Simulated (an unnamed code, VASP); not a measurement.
Au in VASP and in the unnamed code

```
CELL_PARAMETERS angstrom
2.90000 0.00000 0.00000
-1.45000 2.51147 0.00000
0.00000 0.00000 4.73360
ATOMIC_POSITIONS crystal
Au 0.33333 0.66667 0.75000
Au 0.66667 0.33333 0.25000
```

Change from the starting cell: zz strain of -3 %, PAW files.

Alike in both runs: task electric field gradients; functional PBE; k mesh 14 × 14 × 8; occupations fermi-dirac, width 0.03 eV; no spin polarisation.

```csv
,VASP,unnamed code
version,VASP 6.6.1,unnamed code
potentials or method,"VASP PAW PBE potentials, release 64 (Au)","PAW with the unnamed code's default frozen-core files, scalar-relativistic"
plane-wave cutoff (eV),400,420
valence electrons in the cell,22,38
```

The unnamed code gave:

```
pressure (GPa)                                                : 6.9
traceless stress, the component that is largest in VASP (GPa) : 1.38
size of Vzz on the site where it differs most (V/Å²)          : 3.1
```

Estimate VASP's values.

pressure (GPa): 6.6; traceless stress, the component that is largest in VASP (GPa): 1.32; size of Vzz on the site where it differs most (V/Å²): 2.3.

VASP's potentials hold 22 valence electrons a cell and the unnamed code's 38, so a difference there can come from the potentials and not from the codes.

Neither program's run includes spin-orbit coupling.

Time and hardware:

- unnamed code: 11 s of wall time on 1 thread of an Intel Xeon Platinum 8175M (Skylake/Cascade Lake), started by `dft run input.yaml --threads 1 --pin off --max-ram 3072MiB --backend cpu --events-out ev --progress --plain --runs-dir out`.

Each time is that of a single run on a host shared with other jobs, which can slow it. A run may also have computed things that aren't shown. The unnamed code was a development build.
